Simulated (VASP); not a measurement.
Here is a VASP 6.6.1 calculation.

Contents of INCAR:

```
ALGO     = Normal         # electronic algorithm
EDIFF    = 1E-6           # SCF threshold, eV
ENCUT    = 690            # plane-wave cutoff, eV
GGA      = PS             # functional
GGA_COMPAT= F            
ISIF     = 2              # what is computed and relaxed
ISMEAR   = -1             # smearing method
LASPH    = T              # aspherical terms in the spheres
LCHARG   = F              # write CHGCAR
LMAXMIX  = 4              # l up to which the mixer works
LNONCOLLINEAR= T              # non-collinear magnetism
LORBIT   = 11             # projections on sites
LREAL    = F              # projectors in reciprocal space
LWAVE    = F              # write WAVECAR
MAGMOM   = 0.641 0.024 0.225 2.11 -0.426 0.499 # initial moments
NBANDS   = 46             # bands
NELM     = 200            # most SCF steps
PREC     = Accurate       # precision mode
SIGMA    = 0.05           # smearing width, eV
```

File KPOINTS:

```
k-points
0
Gamma
  9 9 5
```

Contents of POSCAR:

```
Co
1.0
    2.4873648738      0.0000000000      0.0000000000
   -1.2436824369      2.1541211692      0.0000000000
    0.0000000000      0.0000000000      4.0632895034
Co
2
Direct
    0.3333333333      0.6666666667      0.7401390000
    0.6666666667      0.3333333333      0.2598610000
```

Potentials or basis: VASP PAW PBE potentials, release 64 (Co_sv).

The run is started by

```console
$ cat potpaw_PBE.64/Co_sv/POTCAR > POTCAR
$ mpirun -np 1 vasp_ncl > vasp.out
```

**Question.** Predict the pressure.

**Answer.** -11.8 GPa.

**Question.** Estimate the largest force.

**Answer.** 0.447 eV/Å.

**Question.** What does it give for the net moment?

**Answer.** 3.09 μB per cell.

**Question.** Estimate the band gap on the k mesh.

**Answer.** Zero (bands 34 and 35 overlap by 2.06 eV).

Stress tensor (GPa, compression positive):
```
-11.65   0.00   0.00
  0.00 -11.65   0.00
  0.00   0.00 -12.22
```

Caveat: the cell stands under tension; the PAW data sets were made with another functional, which shifts forces and pressure a little.

Cost: the PBEsol single point behind this (2 atoms in its input) took 61 min on one MPI rank of Intel Xeon Platinum 8488C (Sapphire Rapids). The host was shared, so the time is rough.
